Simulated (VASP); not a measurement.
# W16N (a cell with a defect) in VASP: single point with PBE

Aim: the single point of W16N (a cell with a defect) with PBE.

All numbers are computed with VASP 6.6.1; they aren't measurements. Logs are shortened: lines on timing, memory, paths and dates and some standing lists are left out, and cuts for length are marked.

### Step 1. The cell of the first run

The cell holds a defect, 17 atoms: a = 6.368 Å, b = 6.368 Å, c = 6.368 Å, α = 90.00°, β = 90.00°, γ = 90.00°.

### Step 2. Single point, PBE

Contents of INCAR:

```
  PREC = Accurate
  ENCUT = 520
  EDIFF = 1E-6
  ISMEAR = 1
  SIGMA = 0.1
  LREAL = Auto
  LASPH = True
  NELM = 80
  ALGO = Normal
  ISIF = 2
  LWAVE = False
  LCHARG = True
  GGA = PE
  LELF = True
  LVHAR = True
  NBANDS = 128
```

Contents of KPOINTS:

```
regular mesh
0
Gamma
  3 3 3
```

Contents of POSCAR:

```
W16N
1.0
    6.3684112200      0.0000000000      0.0000000000
    0.0000000000      6.3684112200      0.0000000000
    0.0000000000      0.0000000000      6.3684112200
W N
16 1
Direct
    0.0084143436     -0.0089036336     -0.0011151918
    0.2497853774      0.2496936748      0.2479376638
    0.0001801077     -0.0006945217      0.4988674397
    0.2498549395      0.2496509640      0.7498986537
    0.0083959716      0.5082503136     -0.0011018447
    0.2497605674      0.7496478847      0.2537424083
    0.0001479176      0.5000634994      0.4989619687
    0.2498032782      0.7496742649      0.7440103719
    0.4912049320     -0.0089106997     -0.0011268117
    0.7497852816      0.2496427987      0.2037771989
    0.4994149860     -0.0007116375      0.4988044726
    0.7498590834      0.2496798566      0.7938584406
    0.4911915848      0.5082405781     -0.0011082827
    0.7497785295      0.7496547938      0.2478955811
    0.4994193827      0.5000664828      0.4989074810
    0.7497837114      0.7496913806      0.7499344554
    0.7497915626      0.2496192449      0.4988123239
```

Potentials or basis: VASP PAW PBE potentials, release 64 (W_sv, N).

Launch:

```
$ cat potpaw_PBE.64/W_sv/POTCAR potpaw_PBE.64/N/POTCAR > POTCAR
$ mpirun -np 1 vasp_std > vasp.out
```

OUTCAR:

```text
PREC = Accurate
   ENCUT = 520
   EDIFF = 1E-6
   ISMEAR = 1
   LREAL = Auto
   LASPH = True
   NELM = 80
   ISIF = 2
   GGA = PE

 ion  position               nearest neighbor table
   1  0.008  0.991  0.999-  10 2.67  12 2.67   6 2.71   8 2.71   4 2.75  16 2.75   2 2.76  14 2.76
                             9 3.07   5 3.07   3 3.18   3 3.19   5 3.29   9 3.29
   2  0.250  0.250  0.248-   5 2.75  13 2.76   1 2.76   9 2.76  11 2.76   3 2.76  15 2.76   7 2.76
                             4 3.17   6 3.18   6 3.18  10 3.20  10 3.20   4 3.20
   3  0.000  0.999  0.499-  17 2.25   6 2.74   8 2.74   2 2.76  14 2.76   4 2.76  16 2.76  12 2.93
                            10 2.94  11 3.18   7 3.18   1 3.18   1 3.19   7 3.19  11 3.19
   4  0.250  0.250  0.750-   9 2.75  13 2.75   1 2.75   5 2.76  15 2.76  11 2.76   3 2.76   7 2.76
                             2 3.17   8 3.18   8 3.18  12 3.20  12 3.20   2 3.20
   5  0.008  0.508  0.999-  10 2.67  12 2.67   6 2.71   8 2.71   2 2.75  16 2.76  14 2.76   4 2.76
                            13 3.07   1 3.07   7 3.18   7 3.19   1 3.29  13 3.29
   6  0.250  0.750  0.254-   5 2.71   1 2.71  13 2.71   9 2.71  11 2.74   3 2.74  15 2.74   7 2.74
                             8 3.12   2 3.18  14 3.18  14 3.18   2 3.18   8 3.25
   7  0.000  0.500  0.499-  17 2.26   8 2.74   6 2.74  16 2.76  14 2.76   2 2.76   4 2.76  12 2.93
                            10 2.94   3 3.18  15 3.18   5 3.18   5 3.19  15 3.19   3 3.19
   8  0.250  0.750  0.744-   9 2.71   1 2.71  13 2.71   5 2.71   7 2.74  15 2.74   3 2.74  11 2.74
                             6 3.12   4 3.18  16 3.18  16 3.18   4 3.18   6 3.25
   9  0.491  0.991  0.999-  10 2.67  12 2.67   8 2.71   6 2.71   4 2.75  16 2.75  14 2.76   2 2.76
                             1 3.07  13 3.07  11 3.18  11 3.19  13 3.29   1 3.29
  10  0.750  0.250  0.204-  17 1.88  12 2.61   9 2.67   1 2.67  13 2.67   5 2.67  11 2.94   3 2.94
                            15 2.94   7 2.94  14 3.20   2 3.20   2 3.20  14 3.20
  11  0.499  0.999  0.499-  17 2.25   6 2.74   8 2.74   2 2.76  14 2.76   4 2.76  16 2.76  10 2.94
                            12 2.94  15 3.18   3 3.18   9 3.18   9 3.19   3 3.19  15 3.19
  12  0.750  0.250  0.794-  17 1.88  10 2.61   5 2.67   1 2.67  13 2.67   9 2.67   7 2.93   3 2.93
                            15 2.94  11 2.94  16 3.20   4 3.20   4 3.20  16 3.20
  13  0.491  0.508  0.999-  10 2.67  12 2.67   6 2.71   8 2.71   4 2.75   2 2.76  16 2.76  14 2.76
                             5 3.07   9 3.07  15 3.18  15 3.19   9 3.29   5 3.29
  14  0.750  0.750  0.248-  13 2.76   5 2.76   9 2.76   1 2.76  11 2.76  15 2.76   3 2.76   7 2.76
                            16 3.17   6 3.18   6 3.18  10 3.20  10 3.20  16 3.20
  15  0.499  0.500  0.499-  17 2.26   8 2.74   6 2.74  14 2.76   4 2.76   2 2.76  16 2.76  12 2.94
                            10 2.94  11 3.18   7 3.18  13 3.18  13 3.19   7 3.19  11 3.19
  16  0.750  0.750  0.750-   9 2.75   1 2.75  13 2.76   5 2.76   7 2.76  15 2.76   3 2.76  11 2.76
                            14 3.17   8 3.18   8 3.18  12 3.20  12 3.20  14 3.20
  17  0.750  0.250  0.499-  10 1.88  12 1.88   3 2.25  11 2.25   7 2.26  15 2.26

  LATTYP: Found a simple cubic cell.
 ALAT       =     6.3684112200

  Lattice vectors:

 A1 = (   6.3684112200,   0.0000000000,   0.0000000000)
 A2 = (   0.0000000000,   6.3684112200,   0.0000000000)
 A3 = (   0.0000000000,   0.0000000000,   6.3684112200)

Analysis of symmetry for initial positions (statically):
=====================================================================
 Subroutine PRICEL returns:
 Original cell was already a primitive cell.

 Routine SETGRP: Setting up the symmetry group for a
 simple cubic supercell.

 Subroutine GETGRP returns: Found  1 space group operations
 (whereof  1 operations were pure point group operations)
 out of a pool of 48 trial point group operations.

The static configuration has the point symmetry C_1 .

Analysis of symmetry for dynamics (positions and initial velocities):
=====================================================================
 Subroutine PRICEL returns:
 Original cell was already a primitive cell.

 Routine SETGRP: Setting up the symmetry group for a
 simple cubic supercell.

 Subroutine GETGRP returns: Found  1 space group operations
 (whereof  1 operations were pure point group operations)
 out of a pool of 48 trial point group operations.

The dynamic configuration has the point symmetry C_1 .

 Subroutine INISYM returns: Found  1 space group operations
 (whereof  1 operations are pure point group operations),
 and found     1 'primitive' translations

----------------------------------------------------------------------------------------

                                     Primitive cell

  volume of cell :     258.2815

  direct lattice vectors                    reciprocal lattice vectors
[... 67 lines left out ...]
 Subroutine IBZKPT returns following result:
 ===========================================

 Found     14 irreducible k-points:

 Following reciprocal coordinates:
            Coordinates               Weight
  0.000000  0.000000  0.000000      1.000000
  0.333333  0.000000  0.000000      2.000000
  0.000000  0.333333  0.000000      2.000000
  0.000000  0.000000  0.333333      2.000000
  0.333333  0.333333  0.000000      2.000000
  0.000000  0.333333  0.333333      2.000000
  0.333333  0.000000  0.333333      2.000000
 -0.333333  0.333333  0.000000      2.000000
 -0.333333  0.000000  0.333333      2.000000
  0.000000 -0.333333  0.333333      2.000000
  0.333333  0.333333  0.333333      2.000000
 -0.333333  0.333333  0.333333      2.000000
 -0.333333 -0.333333  0.333333      2.000000
  0.333333 -0.333333  0.333333      2.000000
   k-points           NKPTS =     14   k-points in BZ     NKDIM =     14   number of bands    NBANDS=    128
   number of dos      NEDOS =    301   number of ions     NIONS =     17
   total plane-waves  NPLWV = 110592
   dimension x,y,z NGX =    48 NGY =   48 NGZ =   48
   dimension x,y,z NGXF=    96 NGYF=   96 NGZF=   96
   ions per type =              16   1
   NGX,Y,Z   is equivalent  to a cutoff of  12.53, 12.53, 12.53 a.u.
   NGXF,Y,Z  is equivalent  to a cutoff of  25.06, 25.06, 25.06 a.u.
 SYSTEM =  unknown system
   PREC   = accura    normal or accurate (medium, high low for compatibility)
   ISTART =      0    job   : 0-new  1-cont  2-samecut
   ICHARG =      2    charge: 1-file 2-atom 10-const
   ISPIN  =      1    spin polarized calculation?
   LNONCOLLINEAR =      F non collinear calculations
   LSORBIT =      F    spin-orbit coupling
   LASPH  =      T    aspherical Exc in radial PAW
   ENCUT  =  520.0 eV  38.22 Ry    6.18 a.u.  11.84 11.84 11.84*2*pi/ulx,y,z
   NELM   =     80;   NELMIN=  2; NELMDL= -5     # of ELM steps
   EDIFF  = 0.1E-05   stopping-criterion for ELM
   LREAL  =      T    real-space projection
   EDIFFG = 0.1E-04   stopping-criterion for IOM
   NSW    =      0    number of steps for IOM
   IBRION =     -1    ionic relax: 0-MD 1-quasi-New 2-CG
   NFREE  =      0    steps in history (QN), initial steepest desc. (CG)
   ISIF   =      2    stress and relaxation
   ISYM   =      2    0-nonsym 1-usesym 2-fastsym
   POTIM  = 0.5000    time-step for ionic-motion
   TEBEG  =    0.0;   TEEND  =   0.0 temperature during run
   PSTRESS=    0.0 pullay stress
   NELECT =     229.0000    total number of electrons
   NUPDOWN=      -1.0000    fix difference up-down
   EMIN   =  10.00;   EMAX   =-10.00  energy-range for DOS
   EFERMI =   0.00;   METHOD = LEGACY
   ISMEAR =     1;   SIGMA  =   0.10  broadening in eV -4-tet -1-fermi 0-gaus
   EFERMI_NEDOS =   21; number of points for ismear=-14 and -15
   IALGO  =     38    algorithm
   IMIX   =      4    mixing-type and parameters
     AMIX     =   0.40;   BMIX     =  1.00
     AMIX_MAG =   1.60;   BMIX_MAG =  1.00
  volume/ion in A,a.u.               =      15.19       102.53
  Fermi-wavevector in a.u.,A,eV,Ry     =   1.572735  2.972038 33.653949  2.473495
  Thomas-Fermi vector in A             =   2.674125
   LORBIT       =      0    0 simple, 1 ext, 2 COOP (PROOUT), +10 PAW based schemes
   GGA     = PE    functional components
   LHFCALC =     F    Hartree Fock is set to
   AEXX    =    0.0000 exact exchange contribution
   IVDW    =     0    specifies the selected vdW correction
   LEPSILON=     F    determine dielectric tensor
   LRPA    =     F    only Hartree local field effects (RPA)
 non-spin polarized calculation
 Methfessel and Paxton  Order N= 1 SIGMA  =   0.10
  energy-cutoff  :      520.00
  volume of cell :      258.28
 maximum number of plane-waves:      6979
   NGX = 23   NGY = 23   NGZ = 23

 number of electron     228.9999962 magnetization

 Free energy of the ion-electron system (eV)
  ---------------------------------------------------
  ext. energy  EPLUGINS =         0.00000000
  ---------------------------------------------------
  free energy    TOTEN  =      -213.78427362 eV

  energy without entropy =     -213.77655284  energy(sigma->0) =     -213.78170002

 E-fermi :  11.6058     XC(G=0): -13.6494

 val. band max:       11.6055787704   @ k =  -0.3333   0.3333   0.0000
 cond. band min:      11.6183670049   @ k =   0.3333   0.0000   0.0000
 fundamental gap:      0.0127882346
 Fermi energy:        11.6058058168

 k-point     1 :       0.0000    0.0000    0.0000
  band No.  band energies     occupation
      1     -62.8088      2.00000
      2     -62.7806      2.00000
      3     -62.7806      2.00000
      4     -62.7724      2.00000
      5     -62.7130      2.00000
      6     -62.6509      2.00000
[... 1795 lines left out ...]
    125      13.3097     -0.00000
    126      13.5343     -0.00000
 [bands above 126 left out]

------------------------ aborting loop because EDIFF is reached ----------------------------------------

  FORCE on cell =-STRESS in cart. coord.  units (eV):
  Direction    XX          YY          ZZ          XY          YZ          ZX
  --------------------------------------------------------------------------------------
  -------------------------------------------------------------------------------------
  Total        9.5450421      9.5392263     29.3645952      0.0006282      0.0054755      0.0056402
  in kB       59.2100099     59.1739335    182.1550871      0.0038969      0.0339660      0.0349876
  external PRESSURE =     100.1796768 kB  Pullay stress =       0.0000000 kB

 VOLUME and BASIS-vectors are now :
 -----------------------------------------------------------------------------
  energy-cutoff  :      520.00
  volume of cell :      258.28
      direct lattice vectors                 reciprocal lattice vectors
     6.368411220  0.000000000  0.000000000     0.157025036  0.000000000  0.000000000
     0.000000000  6.368411220  0.000000000     0.000000000  0.157025036  0.000000000
     0.000000000  0.000000000  6.368411220     0.000000000  0.000000000  0.157025036

 POSITION                                       TOTAL-FORCE (eV/Angst)
 -----------------------------------------------------------------------------------
      0.05359      6.31171      6.36131         0.001789     -0.007105     -0.001938
      1.59074      1.59015      1.57897         0.000746     -0.001738     -0.007683
      0.00115      6.36399      3.17699         0.018651     -0.020742      0.002442
      1.59118      1.58988      4.77566        -0.003092      0.004265      0.002915
      0.05347      3.23675      6.36139         0.002326      0.004641     -0.000548
      1.59058      4.77407      1.61594         0.003288      0.001989      0.019195
[... 9 lines left out ...]
      4.77493      4.77434      4.77589         0.003128      0.001507     -0.000848
      4.77498      1.58968      3.17664         0.000280      0.002089      0.002850
 -----------------------------------------------------------------------------------
    total drift:                                0.004933      0.006267      0.001753

  FREE ENERGIE OF THE ION-ELECTRON SYSTEM (eV)
  ---------------------------------------------------
  free  energy   TOTEN  =      -213.7842736183 eV

  energy  without entropy=     -213.7765528363  energy(sigma->0) =     -213.78170002
```

Wall time 16 min (1 thread of Intel Xeon Platinum 8259CL at 2.50GHz (Skylake/Cascade Lake), shared host); peak memory 0.49 GiB.

Results:

```yaml
Free_energy: -213.7843 eV
Pressure: 10.0 GPa
Largest_force: 0.110 eV/Å
Band_gap_on_the_k_mesh: zero (an odd number of electrons rules out a gap without spin polarisation)
```

Forces on the atoms (eV/Å):
```
W    0.002 -0.007 -0.002
W    0.001 -0.002 -0.008
W    0.019 -0.021  0.002
W   -0.003  0.004  0.003
W    0.002  0.005 -0.001
W    0.003  0.002  0.019
W    0.020  0.018 -0.006
W   -0.002 -0.002 -0.017
W   -0.004 -0.006 -0.003
W    0.002  0.003 -0.100
W   -0.019 -0.019  0.008
W   -0.005 -0.002  0.109
W   -0.002  0.005 -0.003
W    0.002  0.000 -0.004
W   -0.019  0.018 -0.001
W    0.003  0.002 -0.001
N    0.000  0.002  0.003
```

Caveat: spin-orbit coupling is left out, which moves the levels of the heavy elements.
